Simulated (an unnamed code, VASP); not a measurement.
## InP3: VASP beside the unnamed code

```
In P
1.0
     3.74150    2.16016    3.36925
    -3.74150    2.16016    3.36925
     0.00000   -4.32031    3.36925
In P
2 6
Direct
  0.27025 0.27025 0.27025
  0.72975 0.72975 0.72975
  0.79829 0.24470 0.79829
  0.79829 0.79829 0.24470
  0.24470 0.79829 0.79829
  0.20171 0.75530 0.20171
  0.75530 0.20171 0.20171
  0.20171 0.20171 0.75530
```

Alike in both runs: task single point; functional r2SCAN; k mesh 6 × 6 × 6; occupations gaussian, width 0.1 eV; no spin polarisation.

|  | VASP | unnamed code |
| --- | --- | --- |
| version | VASP 6.6.1 | unnamed code |
| potentials or method | VASP PAW PBE potentials, release 64 (In_d, P) | scalar-relativistic, plane waves, PAW |
| plane-wave cutoff (eV) | 520 | 500 |
| valence electrons in the cell | 56 | 56 |

The unnamed code gave:

| Item | Value |
| --- | --- |
| gap on the k mesh at the Fermi level (eV) | none |
| pressure (GPa) | 0.0 |
| traceless stress, the component that is largest in VASP (GPa) | 0.01 |
| rms of the force components (eV/Å) | 0.002 |

Estimate VASP's values.

gap on the k mesh at the Fermi level (eV): none; pressure (GPa): -0.4; traceless stress, the component that is largest in VASP (GPa): 0.09; rms of the force components (eV/Å): 0.052.

VASP's potentials were made for PBE, not for r2SCAN. Atom by atom the forces differ by 0.050 eV/Å (rms over components). A gap of «none» marks a metal or a gap that the smearing closes. The functional is the same, so the differences come from potentials, cutoffs and numerics.

Time and hardware:

- unnamed code: 54 s of wall time on 2 threads of an Intel Xeon 6975P-C (Granite Rapids), started by `dft run input.yaml --threads 2 --pin off --max-ram 5120MiB --backend cpu --events-out ev --progress --plain --runs-dir out`.

Each time is that of a single run on a host shared with other jobs, which can slow it. A time includes anything else that the run computed. The unnamed code was a development build.
